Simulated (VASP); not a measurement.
# InGaN2 (P3m1) in VASP: G0W0 quasiparticle levels with r2SCAN

Aim: the G0W0 quasiparticle levels of InGaN2 with r2SCAN.

All numbers are computed with VASP 6.6.1; they aren't measurements. Logs are shortened: lines on timing, memory, paths and dates and some standing lists are left out, and cuts for length are marked.

## Step 1: The cell of the first run

Symmetry: P3m1, No. 156, trigonal system. Conventional cell: a = 3.359 Å, b = 3.359 Å, c = 5.505 Å, α = 90.00°, β = 90.00°, γ = 120.00°. Within 2.5 Å of Ga (site symmetry 3m) lie 4 N at 1.92 to 2.03 Å. Within 2.8 Å of In (site symmetry 3m) lie 4 N at 2.10 to 2.18 Å. Within 2.5 Å of N (site symmetry 3m) lie 1 Ga at 1.92 Å and 3 In at 2.10 Å. N (site symmetry 3m) has 3 Ga at 2.03 Å and 1 In at 2.18 Å within 2.7 Å.

## Step 2: G0W0 quasiparticle levels, r2SCAN

Input file POSCAR:

```
InGaN2
1.0
    3.3593858839      0.0000000000      0.0000000000
   -1.6796929419      2.9093135165      0.0000000000
    0.0000000000      0.0000000000      5.5048038406
Ga In N
1 1 2
Direct
    0.3333333333      0.6666666667      0.0024208227
    0.6666666667      0.3333333333      0.5002698725
    0.3333333333      0.6666666667      0.3516954193
    0.6666666667      0.3333333333      0.8956138856
```

Input file INCAR.step1:

```
SYSTEM = InGaN2
PREC     = Accurate       ! precision mode
ENCUT    = 500            ! plane-wave cutoff, eV
EDIFF    = 1E-8           ! SCF threshold, eV
ISMEAR   = 0              ! smearing method
SIGMA    = 0.01           ! smearing width, eV
LREAL    = .False.        ! projectors in reciprocal space
LASPH    = .True.         ! aspherical terms in the spheres
NELM     = 80             ! most SCF steps
ALGO     = Normal         ! electronic algorithm
LWAVE    = .True.         ! write WAVECAR
LCHARG   = .False.        ! write CHGCAR
METAGGA  = R2SCAN         ! meta-GGA
LMIXTAU  = .True.
```

Input file INCAR.step2:

```
SYSTEM = InGaN2
PREC     = Accurate       ! precision mode
ENCUT    = 500            ! plane-wave cutoff, eV
EDIFF    = 1E-8           ! SCF threshold, eV
ISMEAR   = 0              ! smearing method
SIGMA    = 0.01           ! smearing width, eV
LREAL    = .False.        ! projectors in reciprocal space
LASPH    = .True.         ! aspherical terms in the spheres
NELM     = 1              ! most SCF steps
ALGO     = Exact          ! electronic algorithm
LWAVE    = .True.         ! write WAVECAR
LCHARG   = .False.        ! write CHGCAR
METAGGA  = R2SCAN         ! meta-GGA
LMIXTAU  = .True.       
NBANDS   = 105            ! bands
LOPTICS  = .True.         ! frequency-dependent dielectric function
ISTART   = 1
```

Input file INCAR.step3:

```
SYSTEM = InGaN2
PREC     = Accurate       ! precision mode
ENCUT    = 500            ! plane-wave cutoff, eV
EDIFF    = 1E-8           ! SCF threshold, eV
ISMEAR   = 0              ! smearing method
SIGMA    = 0.01           ! smearing width, eV
LREAL    = .False.        ! projectors in reciprocal space
LASPH    = .True.         ! aspherical terms in the spheres
ALGO     = EVGW0          ! electronic algorithm
LWAVE    = .False.        ! write WAVECAR
LCHARG   = .False.        ! write CHGCAR
METAGGA  = R2SCAN         ! meta-GGA
LMIXTAU  = .True.       
NELMGW   = 1            
NBANDS   = 105            ! bands
ENCUTGW  = 80.0           ! cutoff of the response function
NOMEGA   = 48             ! frequency points
PRECFOCK = Fast         
ISTART   = 1            
NBANDSGW = 26
```

Input file KPOINTS:

```
regular mesh
0
Gamma
  6 6 2
  0 0 0
```

Potentials or basis: VASP PAW PBE potentials, release 64 (Ga_d_GW, In_d_GW, N_GW).

Run with:

```sh
$ cat potpaw_PBE.64/Ga_d_GW/POTCAR potpaw_PBE.64/In_d_GW/POTCAR potpaw_PBE.64/N_GW/POTCAR > POTCAR
$ cp INCAR.step1 INCAR
$ mpirun -np 1 vasp_std > vasp.out
$ cp INCAR.step2 INCAR
$ mpirun -np 1 vasp_std > vasp.out
$ cp INCAR.step3 INCAR
$ mpirun -np 1 vasp_std > vasp.out
```

OUTCAR:

```text
SYSTEM = InGaN2
   PREC = Accurate
   ENCUT = 500
   EDIFF = 1E-8
   ISMEAR = 0
   LREAL = .False.
   LASPH = .True.
   METAGGA = R2SCAN
   NELMGW = 1
   ENCUTGW = 80.0
   PRECFOCK = Fast
   ISTART = 1

 ion  position               nearest neighbor table
   1  0.333  0.667  0.002-   3 1.92   4 2.03   4 2.03   4 2.03
   2  0.667  0.333  0.500-   3 2.10   3 2.10   3 2.10   4 2.18
   3  0.333  0.667  0.352-   1 1.92   2 2.10   2 2.10   2 2.10
   4  0.667  0.333  0.896-   1 2.03   1 2.03   1 2.03   2 2.18

  LATTYP: Found a hexagonal cell.
 ALAT       =     3.3593858839
 C/A-ratio  =     1.6386339738

  Lattice vectors:

 A1 = (   3.3593858839,   0.0000000000,   0.0000000000)
 A2 = (  -1.6796929419,   2.9093135165,   0.0000000000)
 A3 = (   0.0000000000,   0.0000000000,   5.5048038406)

Analysis of symmetry for initial positions (statically):
=====================================================================
 Subroutine PRICEL returns:
 Original cell was already a primitive cell.

 Routine SETGRP: Setting up the symmetry group for a
 hexagonal supercell.

 Subroutine GETGRP returns: Found  6 space group operations
 (whereof  6 operations were pure point group operations)
 out of a pool of 24 trial point group operations.

The static configuration has the point symmetry C_3v.

Analysis of symmetry for dynamics (positions and initial velocities):
=====================================================================
 Subroutine PRICEL returns:
 Original cell was already a primitive cell.

 Routine SETGRP: Setting up the symmetry group for a
 hexagonal supercell.

 Subroutine GETGRP returns: Found  6 space group operations
 (whereof  6 operations were pure point group operations)
 out of a pool of 24 trial point group operations.

The dynamic configuration has the point symmetry C_3v.

 Subroutine INISYM returns: Found  6 space group operations
 (whereof  6 operations are pure point group operations),
 and found     1 'primitive' translations

----------------------------------------------------------------------------------------

                                     Primitive cell

  volume of cell :      53.8012

  direct lattice vectors                    reciprocal lattice vectors
     3.359385884  0.000000000  0.000000000     0.297673454  0.171861849  0.000000000
    -1.679692942  2.909313517  0.000000000     0.000000000  0.343723698  0.000000000
     0.000000000  0.000000000  5.504803841     0.000000000  0.000000000  0.181659516

  length of vectors
     3.359385884  3.359385884  5.504803841     0.343723698  0.343723698  0.181659516

  position of ions in fractional coordinates (direct lattice)
     0.333333333  0.666666667  0.002420823
     0.666666667  0.333333333  0.500269872
     0.333333333  0.666666667  0.351695419
     0.666666667  0.333333333  0.895613886

  ion indices of the primitive-cell ions
   primitive index   ion index
                 1           1
                 2           2
                 3           3
                 4           4

----------------------------------------------------------------------------------------

 KPOINTS: regular mesh

Automatic generation of k-mesh.
 Grid dimensions read from file:
 generate k-points for:    6    6    2

 Generating k-lattice:

  Cartesian coordinates                     Fractional coordinates (reciprocal lattice)
     0.049612242  0.028643641  0.000000000     0.166666667  0.000000000  0.000000000
     0.000000000  0.057287283  0.000000000     0.000000000  0.166666667  0.000000000
     0.000000000  0.000000000  0.090829758     0.000000000  0.000000000  0.500000000

  Length of vectors
     0.057287283  0.057287283  0.090829758

  Shift w.r.t. Gamma in fractional coordinates (k-lattice)
     0.000000000  0.000000000  0.000000000

 Subroutine IBZKPT returns following result:
 ===========================================

 Found     14 irreducible k-points:

 Following reciprocal coordinates:
            Coordinates               Weight
  0.000000  0.000000  0.000000      1.000000
  0.166667 -0.000000  0.000000      6.000000
  0.333333  0.000000  0.000000      6.000000
  0.500000  0.000000  0.000000      3.000000
  0.166667  0.166667  0.000000      6.000000
  0.333333  0.166667  0.000000     12.000000
  0.333333  0.333333  0.000000      2.000000
  0.000000  0.000000  0.500000      1.000000
  0.166667 -0.000000  0.500000      6.000000
  0.333333  0.000000  0.500000      6.000000
  0.500000  0.000000  0.500000      3.000000
  0.166667  0.166667  0.500000      6.000000
  0.333333  0.166667  0.500000     12.000000
  0.333333  0.333333  0.500000      2.000000
   k-points           NKPTS =     14   k-points in BZ     NKDIM =     72   number of bands    NBANDS=    105
   number of dos      NEDOS =    301   number of ions     NIONS =      4
   total plane-waves  NPLWV =  23040
   dimension x,y,z NGX =    24 NGY =   24 NGZ =   40
   dimension x,y,z NGXF=    48 NGYF=   48 NGZF=   80
   ions per type =               1   1   2
   NGX,Y,Z   is equivalent  to a cutoff of  11.88, 11.88, 12.08 a.u.
   NGXF,Y,Z  is equivalent  to a cutoff of  23.75, 23.75, 24.16 a.u.
 SYSTEM =  InGaN2
   PREC   = accura    normal or accurate (medium, high low for compatibility)
   ISTART =      1    job   : 0-new  1-cont  2-samecut
   ICHARG =      0    charge: 1-file 2-atom 10-const
   ISPIN  =      1    spin polarized calculation?
   LNONCOLLINEAR =      F non collinear calculations
   LSORBIT =      F    spin-orbit coupling
   LASPH  =      T    aspherical Exc in radial PAW
   ENCUT  =  500.0 eV  36.75 Ry    6.06 a.u.   6.12  6.12 10.04*2*pi/ulx,y,z
   NELM   =     60;   NELMIN=  2; NELMDL=  0     # of ELM steps
   EDIFF  = 0.1E-07   stopping-criterion for ELM
   LREAL  =      F    real-space projection
   EDIFFG = 0.1E-06   stopping-criterion for IOM
   NSW    =      0    number of steps for IOM
   IBRION =     -1    ionic relax: 0-MD 1-quasi-New 2-CG
   NFREE  =      0    steps in history (QN), initial steepest desc. (CG)
   ISIF   =      0    stress and relaxation
   ISYM   =      3    0-nonsym 1-usesym 2-fastsym
   POTIM  = 0.5000    time-step for ionic-motion
   TEBEG  =    0.0;   TEEND  =   0.0 temperature during run
   PSTRESS=    0.0 pullay stress
   NELECT =      36.0000    total number of electrons
   NUPDOWN=      -1.0000    fix difference up-down
   EMIN   =  10.00;   EMAX   =-10.00  energy-range for DOS
   EFERMI =   0.00;   METHOD = LEGACY
   ISMEAR =     0;   SIGMA  =   0.01  broadening in eV -4-tet -1-fermi 0-gaus
   EFERMI_NEDOS =   21; number of points for ismear=-14 and -15
   IALGO  =     38    algorithm
   IMIX   =      4    mixing-type and parameters
     AMIX     =   0.40;   BMIX     =  1.00
     AMIX_MAG =   1.60;   BMIX_MAG =  1.00
  volume/ion in A,a.u.               =      13.45        90.77
  Fermi-wavevector in a.u.,A,eV,Ry     =   1.431896  2.705892 27.896394  2.050327
  Thomas-Fermi vector in A             =   2.551583
   LORBIT       =      0    0 simple, 1 ext, 2 COOP (PROOUT), +10 PAW based schemes
   METAGGA = R2SCAN    functional components
   LHFCALC =     T    Hartree Fock is set to
   PRECFOCK=fast      Normal, Fast or Accurate (Low or Medium for compatibility)
   ENCUT4O =  -1.0   cutoff for four orbital integrals eV
   NKREDX  =     1    reduce k-point grid by
   NKREDY  =     1    reduce k-point grid by
   NKREDZ  =     1    reduce k-point grid by
   AEXX    =    1.0000 exact exchange contribution
   HFSCREEN=    0.0000 screening length (either q_TF or 0.3 A-1)
   HFSCREENC=   0.0000 screening length for correlation (either q_TF or 0.3 A-1)
   ENCUTFOCK=  -1.0 apply spherical cutoff to Coloumb kernel
   IVDW    =     0    specifies the selected vdW correction
   LEPSILON=     F    determine dielectric tensor
   LRPA    =     F    only Hartree local field effects (RPA)
   LRPAFORCE           =     F    calculate RPA forces
   ENCUTGW             =  80.0    cutoff for response function in eV
   ENCUTGWSOFT         =  64.0    soft cutoff for Coulomb kernel in GW response function in eV
   ENCUTLF             =  -1.0    cutoff for local field effects
   NELMGW              =     1    number of iterations in solving QP/BSE equation
   NELMHF              =     1    number of iterations in the inner HF iteration
   NKREDLFX            =     1    NKREDLFY  =   1   NKREDLFZ  =   1
 non-spin polarized calculation
 Gauss-broadening in eV      SIGMA  =   0.01
  energy-cutoff  :      500.00
  volume of cell :       53.80
 maximum number of plane-waves:      1398
  NGX = 14; NGY = 14; NGZ = 24
   NGX = 13   NGY = 13   NGZ = 21
 maximum number of plane-waves:        99
 NGX is ok and might be reduce to    10

 QP shifts <psi_nk| G(iteration)W_0 |psi_nk>: iteration 1
 for sc-GW calculations column KS-energies equals QP-energies in previous step
 and V_xc(KS)=  KS-energies - (<T + V_ion + V_H > + <T+V_H+V_ion>^1  + <V_x>^1)

 k-point   1 :       0.0000    0.0000    0.0000
  band No.  KS-energies  QP-energies   sigma(KS)   V_xc(KS)     V^pw_x(r,r')   Z            occupation Imag(sigma)

      1     -11.3404     -11.3144     -16.1487     -16.1889     -24.6685       0.6477       2.0000       1.1354
      2     -10.9477     -11.6905     -19.3655     -18.2572     -27.5097       0.6703       2.0000       0.7742
      3      -9.3123     -12.0910     -26.3699     -22.4341     -34.7277       0.7060       2.0000       0.2775
      4      -9.3123     -12.0910     -26.3699     -22.4341     -34.7277       0.7060       2.0000       0.2775
      5      -9.2967     -11.6646     -23.6812     -20.3680     -30.9945       0.7147       2.0000       0.3061
      6      -9.1583     -11.6382     -24.1996     -20.7384     -31.5840       0.7165       2.0000       0.2709
[... 18 lines left out ...]
     25      16.8110      17.2507     -10.3845     -10.9584      -5.1587       0.7661       0.0000      -0.2162
     26      16.8110      17.2507     -10.3845     -10.9584      -5.1587       0.7661       0.0000      -0.2162

 k-point   2 :       0.1667   -0.0000    0.0000
  band No.  KS-energies  QP-energies   sigma(KS)   V_xc(KS)     V^pw_x(r,r')   Z            occupation Imag(sigma)

      1     -11.2301     -11.3695     -16.9507     -16.7386     -25.3447       0.6569       2.0000       1.0536
      2     -10.9179     -11.6675     -19.4035     -18.2854     -27.5482       0.6704       2.0000       0.7694
      3      -9.2829     -11.9488     -25.6254     -21.8671     -33.6839       0.7093       2.0000       0.2872
      4      -9.2829     -11.9488     -25.6254     -21.8671     -33.6839       0.7093       2.0000       0.2872
      5      -9.2111     -11.8149     -25.2330     -21.5700     -33.1667       0.7109       2.0000       0.2924
      6      -9.1410     -11.8720     -25.7827     -21.9472     -33.7643       0.7120       2.0000       0.2447
[... 348 lines left out ...]
     25      16.3818      16.7363     -10.1290     -10.5961      -4.8961       0.7589       0.0000      -0.2475
     26      17.2417      17.5875     -10.2508     -10.7071      -4.8624       0.7578       0.0000      -0.2845

 k-point  14 :       0.3333    0.3333    0.5000
  band No.  KS-energies  QP-energies   sigma(KS)   V_xc(KS)     V^pw_x(r,r')   Z            occupation Imag(sigma)

      1     -11.1385     -11.8370     -18.9736     -17.9485     -26.7989       0.6814       2.0000       0.7794
      2     -10.6636     -11.6814     -20.8348     -19.3276     -29.2550       0.6753       2.0000       0.7039
      3      -9.2190     -11.9699     -26.0783     -22.2054     -34.2672       0.7103       2.0000       0.2779
      4      -9.2190     -11.9699     -26.0783     -22.2054     -34.2672       0.7103       2.0000       0.2779
      5      -9.1786     -11.9980     -26.3347     -22.3602     -34.5725       0.7094       2.0000       0.2425
      6      -9.1207     -12.0230     -26.8708     -22.7751     -35.2587       0.7086       2.0000       0.2278
[... 18 lines left out ...]
     25      17.1837      17.3488      -9.3238      -9.5385      -4.2861       0.7687       0.0000      -0.2339
     26      17.9244      18.3913     -10.8515     -11.4801      -4.9990       0.7427       0.0000      -0.3889
```

It took 21 min on 1 thread of Intel Xeon Platinum 8259CL at 2.50GHz (Skylake/Cascade Lake), shared host; peak memory 0.79 GiB.

What came out:

```yaml
Quasiparticle_gap: 1.00 eV
Least_direct_quasiparticle_gap: 1.00 eV
Band_gap_of_the_starting_levels_on_the_mesh: 0.68 eV
Least_direct_gap_of_the_starting_levels_on_the_mesh: 0.68 eV
```

Caveat: the k points lie up to 0.57 Å⁻¹ apart; bands, screening cutoff and mesh are small and nothing is extrapolated, so the quasiparticle values aren't converged; spin-orbit coupling is left out, which moves the levels of the heavy elements.
